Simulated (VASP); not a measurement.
# MoSeS in VASP: single point with PBEsol+D3(BJ)

Aim: the single point of MoSeS with PBEsol+D3(BJ).

Program: VASP 6.6.1. These are calculated values, not measurements. Logs are shortened: lines on timing, memory, paths and dates and some standing lists are left out, and cuts for length are marked.

## 1. The cell of the first run

The cell holds a slab with vacuum, 3 atoms: a = 3.176 Å, b = 3.176 Å, c = 32.426 Å, α = 90.00°, β = 90.00°, γ = 120.00°.

## 2. Single point, PBEsol+D3(BJ)

The input, INCAR:

```
SYSTEM = MoSeS
PREC = Accurate ; ENCUT = 400
EDIFF = 1E-6 ; ISMEAR = 0
SIGMA = 0.04 ; LREAL = .FALSE.
LASPH = .TRUE. ; NELM = 120
ALGO = Normal ; ISIF = 2
LWAVE = .FALSE. ; LCHARG = .FALSE.
LDIPOL = .TRUE. ; IDIPOL = 3
DIPOL = 0.5 0.5 0.720 ; GGA = PS
IVDW = 12 ; NBANDS = 20
GGA_COMPAT = .FALSE. ; NELMDL = -8
```

The input, KPOINTS:

```
Automatic mesh
0
G
  12 12 1
  0 0 0
```

The input, POSCAR:

```
MoSeS
1.0
    3.1756146143      0.0000000000      0.0000000000
   -1.5878073072      2.7501629286      0.0000000000
    0.0000000000      0.0000000000     32.4256412164
S Mo Se
1 1 1
Direct
    0.6666666667      0.3333333333      0.6697741574
    0.0000000000      1.0000000000      0.7181550994
    0.6666666667      0.3333333333      0.7707305640
```

Potentials or basis: VASP PAW PBE potentials, release 64 (S, Mo_sv, Se).

Started as:

```console
$ cat potpaw_PBE.64/S/POTCAR potpaw_PBE.64/Mo_sv/POTCAR potpaw_PBE.64/Se/POTCAR > POTCAR
$ mpirun -np 1 vasp_std > vasp.out
```

OUTCAR:

```text
SYSTEM = MoSeS
   PREC = Accurate
   ENCUT = 400
   EDIFF = 1E-6
   ISMEAR = 0
   LREAL = .FALSE.
   LASPH = .TRUE.
   NELM = 120
   ISIF = 2
   GGA = PS
   IVDW = 12
   NELMDL = -8
 IVDW          = 12

 ion  position               nearest neighbor table
   1  0.667  0.333  0.670-   2 2.41   2 2.41   2 2.41
   2  0.000  0.000  0.718-   1 2.41   1 2.41   1 2.41   3 2.50   3 2.50   3 2.50
   3  0.667  0.333  0.771-   2 2.50   2 2.50   2 2.50

  LATTYP: Found a hexagonal cell.
 ALAT       =     3.1756146143
 C/A-ratio  =    10.2108237789

  Lattice vectors:

 A1 = (   3.1756146143,   0.0000000000,   0.0000000000)
 A2 = (  -1.5878073072,   2.7501629286,   0.0000000000)
 A3 = (   0.0000000000,   0.0000000000,  32.4256412164)

Analysis of symmetry for initial positions (statically):
=====================================================================
 Subroutine PRICEL returns:
 Original cell was already a primitive cell.

 Routine SETGRP: Setting up the symmetry group for a
 hexagonal supercell.

 Subroutine GETGRP returns: Found  6 space group operations
 (whereof  6 operations were pure point group operations)
 out of a pool of 24 trial point group operations.

The static configuration has the point symmetry C_3v.

Analysis of symmetry for dynamics (positions and initial velocities):
=====================================================================
 Subroutine PRICEL returns:
 Original cell was already a primitive cell.

 Routine SETGRP: Setting up the symmetry group for a
 hexagonal supercell.

 Subroutine GETGRP returns: Found  6 space group operations
 (whereof  6 operations were pure point group operations)
 out of a pool of 24 trial point group operations.

The dynamic configuration has the point symmetry C_3v.

 Subroutine INISYM returns: Found  6 space group operations
 (whereof  6 operations are pure point group operations),
 and found     1 'primitive' translations

----------------------------------------------------------------------------------------

                                     Primitive cell

  volume of cell :     283.1880

  direct lattice vectors                    reciprocal lattice vectors
     3.175614614  0.000000000  0.000000000     0.314899672  0.181807410  0.000000000
    -1.587807307  2.750162929  0.000000000     0.000000000  0.363614821  0.000000000
     0.000000000  0.000000000 32.425641216     0.000000000  0.000000000  0.030839791

  length of vectors
     3.175614614  3.175614614 32.425641216     0.363614821  0.363614821  0.030839791

  position of ions in fractional coordinates (direct lattice)
     0.666666667  0.333333333  0.669774157
     0.000000000  0.000000000  0.718155099
     0.666666667  0.333333333  0.770730564

  ion indices of the primitive-cell ions
   primitive index   ion index
                 1           1
                 2           2
                 3           3

----------------------------------------------------------------------------------------

 KPOINTS: Automatic mesh

Automatic generation of k-mesh.
 Grid dimensions read from file:
 generate k-points for:   12   12    1

 Generating k-lattice:

  Cartesian coordinates                     Fractional coordinates (reciprocal lattice)
     0.026241639  0.015150618  0.000000000     0.083333333  0.000000000  0.000000000
     0.000000000  0.030301235  0.000000000     0.000000000  0.083333333  0.000000000
     0.000000000  0.000000000  0.030839791     0.000000000  0.000000000  1.000000000

  Length of vectors
     0.030301235  0.030301235  0.030839791

  Shift w.r.t. Gamma in fractional coordinates (k-lattice)
     0.000000000  0.000000000  0.000000000

 Subroutine IBZKPT returns following result:
 ===========================================

 Found     19 irreducible k-points:

 Following reciprocal coordinates:
            Coordinates               Weight
  0.000000  0.000000  0.000000      1.000000
  0.083333 -0.000000  0.000000      6.000000
  0.166667 -0.000000  0.000000      6.000000
  0.250000 -0.000000  0.000000      6.000000
  0.333333 -0.000000  0.000000      6.000000
  0.416667 -0.000000  0.000000      6.000000
[... 11 lines left out ...]
  0.333333  0.250000  0.000000     12.000000
  0.333333  0.333333  0.000000      2.000000
   k-points           NKPTS =     19   k-points in BZ     NKDIM =     19   number of bands    NBANDS=     20
   number of dos      NEDOS =    301   number of ions     NIONS =      3
   total plane-waves  NPLWV = 124416
   dimension x,y,z NGX =    24 NGY =   24 NGZ =  216
   dimension x,y,z NGXF=    48 NGYF=   48 NGZF=  432
   ions per type =               1   1   1
   NGX,Y,Z   is equivalent  to a cutoff of  12.56, 12.56, 11.07 a.u.
   NGXF,Y,Z  is equivalent  to a cutoff of  25.13, 25.13, 22.15 a.u.
 SYSTEM =  MoSeS
   PREC   = accura    normal or accurate (medium, high low for compatibility)
   ISTART =      0    job   : 0-new  1-cont  2-samecut
   ICHARG =      2    charge: 1-file 2-atom 10-const
   ISPIN  =      1    spin polarized calculation?
   LNONCOLLINEAR =      F non collinear calculations
   LSORBIT =      F    spin-orbit coupling
   LASPH  =      T    aspherical Exc in radial PAW
   ENCUT  =  400.0 eV  29.40 Ry    5.42 a.u.   5.18  5.18 52.88*2*pi/ulx,y,z
   NELM   =    120;   NELMIN=  2; NELMDL= -8     # of ELM steps
   EDIFF  = 0.1E-05   stopping-criterion for ELM
   LREAL  =      F    real-space projection
   EDIFFG = 0.1E-04   stopping-criterion for IOM
   NSW    =      0    number of steps for IOM
   IBRION =     -1    ionic relax: 0-MD 1-quasi-New 2-CG
   NFREE  =      0    steps in history (QN), initial steepest desc. (CG)
   ISIF   =      2    stress and relaxation
   ISYM   =      2    0-nonsym 1-usesym 2-fastsym
   POTIM  = 0.5000    time-step for ionic-motion
   TEBEG  =    0.0;   TEEND  =   0.0 temperature during run
   PSTRESS=    0.0 pullay stress
   NELECT =      26.0000    total number of electrons
   NUPDOWN=      -1.0000    fix difference up-down
   EMIN   =  10.00;   EMAX   =-10.00  energy-range for DOS
   EFERMI =   0.00;   METHOD = LEGACY
   ISMEAR =     0;   SIGMA  =   0.04  broadening in eV -4-tet -1-fermi 0-gaus
   EFERMI_NEDOS =   21; number of points for ismear=-14 and -15
   IALGO  =     38    algorithm
   IMIX   =      4    mixing-type and parameters
     AMIX     =   0.40;   BMIX     =  1.00
     AMIX_MAG =   1.60;   BMIX_MAG =  1.00
  volume/ion in A,a.u.               =      94.40       637.02
  Fermi-wavevector in a.u.,A,eV,Ry     =   0.738541  1.395639  7.421191  0.545442
  Thomas-Fermi vector in A             =   1.832488
   LORBIT       =      0    0 simple, 1 ext, 2 COOP (PROOUT), +10 PAW based schemes
   GGA     = PS    functional components
   LHFCALC =     F    Hartree Fock is set to
   AEXX    =    0.0000 exact exchange contribution
   IVDW    =    12    specifies the selected vdW correction
   LEPSILON=     F    determine dielectric tensor
   LRPA    =     F    only Hartree local field effects (RPA)
 non-spin polarized calculation
 Gauss-broadening in eV      SIGMA  =   0.04
  energy-cutoff  :      400.00
  volume of cell :      283.19
 maximum number of plane-waves:      5183
 NGX is ok and might be reduce to    24
   NGX = 11   NGY = 11   NGZ =105

 number of electron      26.0000000 magnetization

 dipolmoment           0.000000      0.000000     -0.032997 electrons x Angstroem

 Free energy of the ion-electron system (eV)
  ---------------------------------------------------
  ext. energy  EPLUGINS =         0.00000000
  ---------------------------------------------------
  free energy    TOTEN  =       -22.46309216 eV

  energy without entropy =      -22.46309216  energy(sigma->0) =      -22.46309216

 E-fermi :  -2.8571     XC(G=0):  -2.4888

 val. band max:       -3.1951487949   @ k =   0.3333   0.3333   0.0000
 cond. band min:      -1.5330342905   @ k =   0.1667   0.1667   0.0000
 fundamental gap:      1.6621145044
 Fermi energy:        -2.8570803515

 k-point     1 :       0.0000    0.0000    0.0000
  band No.  band energies     occupation
      1     -63.8696      2.00000
      2     -38.1017      2.00000
      3     -37.8228      2.00000
      4     -37.8228      2.00000
      5     -17.6519      2.00000
      6     -16.2975      2.00000
[... 12 lines left out ...]
     19       2.2315      0.00000
     20       2.3792      0.00000

 k-point     2 :       0.0833   -0.0000    0.0000
  band No.  band energies     occupation
      1     -63.8670      2.00000
      2     -38.0965      2.00000
      3     -37.8490      2.00000
      4     -37.8287      2.00000
      5     -17.5448      2.00000
      6     -16.2414      2.00000
[... 12 lines left out ...]
     19       2.3807      0.00000
     20       2.5344      0.00000

 k-point     3 :       0.1667   -0.0000    0.0000
  band No.  band energies     occupation
      1     -63.8599      2.00000
      2     -38.0820      2.00000
      3     -37.9203      2.00000
      4     -37.8450      2.00000
      5     -17.2378      2.00000
      6     -16.0808      2.00000
[... 12 lines left out ...]
     19       2.7968      0.00000
     20       2.9421      0.00000

 k-point     4 :       0.2500   -0.0000    0.0000
  band No.  band energies     occupation
      1     -63.8501      2.00000
      2     -38.0621      2.00000
      3     -38.0165      2.00000
      4     -37.8672      2.00000
      5     -16.7763      2.00000
      6     -15.8413      2.00000
[... 12 lines left out ...]
     19       3.4672      0.00000
     20       3.5566      0.00000

 k-point     5 :       0.3333   -0.0000    0.0000
  band No.  band energies     occupation
      1     -63.8403      2.00000
      2     -38.1112      2.00000
      3     -38.0422      2.00000
      4     -37.8893      2.00000
      5     -16.2473      2.00000
      6     -15.5699      2.00000
[... 12 lines left out ...]
     19       4.1837      0.00000
     20       4.3957      0.00000

 k-point     6 :       0.4167   -0.0000    0.0000
  band No.  band energies     occupation
      1     -63.8331      2.00000
      2     -38.1796      2.00000
      3     -38.0275      2.00000
      4     -37.9055      2.00000
      5     -15.8005      2.00000
      6     -15.3368      2.00000
[... 12 lines left out ...]
     19       4.2352      0.00000
     20       4.4281      0.00000

 k-point     7 :       0.5000   -0.0000    0.0000
  band No.  band energies     occupation
      1     -63.8305      2.00000
      2     -38.2043      2.00000
      3     -38.0222      2.00000
      4     -37.9114      2.00000
      5     -15.6233      2.00000
      6     -15.2368      2.00000
[... 12 lines left out ...]
     19       4.4317      0.00000
     20       4.6932      0.00000
[... 162 lines left out ...]
 k-point    15 :       0.3333    0.1667    0.0000
  band No.  band energies     occupation
      1     -63.8305      2.00000
      2     -38.1567      2.00000
      3     -38.0223      2.00000
      4     -37.9609      2.00000
      5     -15.6475      2.00000
      6     -15.2347      2.00000
[... 12 lines left out ...]
     19       4.9112      0.00000
     20       5.4355      0.00000

 k-point    16 :       0.4167    0.1667    0.0000
  band No.  band energies     occupation
      1     -63.8282      2.00000
      2     -38.1731      2.00000
      3     -38.0176      2.00000
      4     -37.9712      2.00000
      5     -15.4938      2.00000
      6     -15.1403      2.00000
[... 12 lines left out ...]
     19       5.4485      0.00000
     20       5.8702      0.00000

 k-point    17 :       0.2500    0.2500    0.0000
  band No.  band energies     occupation
      1     -63.8305      2.00000
      2     -38.1341      2.00000
      3     -38.0223      2.00000
      4     -37.9841      2.00000
      5     -15.6557      2.00000
      6     -15.2336      2.00000
[... 12 lines left out ...]
     19       4.8625      0.00000
     20       5.2719      0.00000

 k-point    18 :       0.3333    0.2500    0.0000
  band No.  band energies     occupation
      1     -63.8269      2.00000
      2     -38.1386      2.00000
      3     -38.0224      2.00000
      4     -38.0150      2.00000
      5     -15.4186      2.00000
      6     -15.0823      2.00000
[... 12 lines left out ...]
     19       4.7410      0.00000
     20       5.8291      0.00000

 k-point    19 :       0.3333    0.3333    0.0000
  band No.  band energies     occupation
      1     -63.8256      2.00000
      2     -38.1090      2.00000
      3     -38.0676      2.00000
      4     -38.0122      2.00000
      5     -15.3346      2.00000
      6     -15.0207      2.00000
[... 12 lines left out ...]
     19       3.9102      0.00000
     20       6.1960      0.00000

------------------------ aborting loop because EDIFF is reached ----------------------------------------

 vacuum level on the upper side and lower side of the slab       (xc-potential included)        -0.405         0.263

 Edisp (eV)   -0.80865

 E8    (eV) :    -0.5418

  FORCE on cell =-STRESS in cart. coord.  units (eV):
  Direction    XX          YY          ZZ          XY          YZ          ZX
  --------------------------------------------------------------------------------------
  -------------------------------------------------------------------------------------
  Total      -0.41971    -0.41971    -1.11977     0.00000     0.00000     0.00000
  in kB      -2.37459    -2.37459    -6.33528     0.00000     0.00000     0.00000
  external pressure =       -3.69 kB  Pullay stress =        0.00 kB

 VOLUME and BASIS-vectors are now :
 -----------------------------------------------------------------------------
  energy-cutoff  :      400.00
  volume of cell :      283.19
      direct lattice vectors                 reciprocal lattice vectors
     3.175614614  0.000000000  0.000000000     0.314899672  0.181807410  0.000000000
    -1.587807307  2.750162929  0.000000000     0.000000000  0.363614821  0.000000000
     0.000000000  0.000000000 32.425641216     0.000000000  0.000000000  0.030839791

 POSITION                                       TOTAL-FORCE (eV/Angst)
 -----------------------------------------------------------------------------------
      1.58781      0.91672     21.71786        -0.000000      0.000000      0.617562
      0.00000      0.00000     23.28664        -0.000000      0.000000     -0.597281
      1.58781      0.91672     24.99143         0.000000     -0.000000     -0.020281
 -----------------------------------------------------------------------------------
    total drift:                               -0.000000      0.000000      0.000179

  FREE ENERGIE OF THE ION-ELECTRON SYSTEM (eV)
  ---------------------------------------------------
  free  energy   TOTEN  =       -23.2717441107 eV

  energy  without entropy=      -23.2717441107  energy(sigma->0) =      -23.27174411

 vacuum level on the upper side and lower side of the slab         2.050         2.733
```

Run time: 2.4 min. Hardware: 1 thread of Intel Xeon 8481C, shared host; peak memory 0.37 GiB.

Results:

| Property | Result |
| --- | --- |
| Free energy | -23.2717 eV |
| Largest force | 0.618 eV/Å |
| Band gap on the k mesh | 1.66 eV (least direct gap 1.83 eV) |
| Dispersion energy per atom | -0.270 eV |

Forces in eV/Å, atoms in the order of the input:
```
S    0.000  0.000  0.618
Mo   0.000  0.000 -0.597
Se   0.000  0.000 -0.020
```

Levels at points of the mesh, in eV from the valence-band top:
```
           k point  band 11  band 12  band 13  band 14  band 15  band 16
(0.00, 0.00, 0.00)    -1.08    -1.08    -0.31     2.92     2.92     3.37
(0.50, 0.00, 0.00)    -2.07    -0.72    -0.59     2.33     2.67     3.76
```

Caveat: the PAW data sets were made with another functional, which shifts forces and pressure a little.
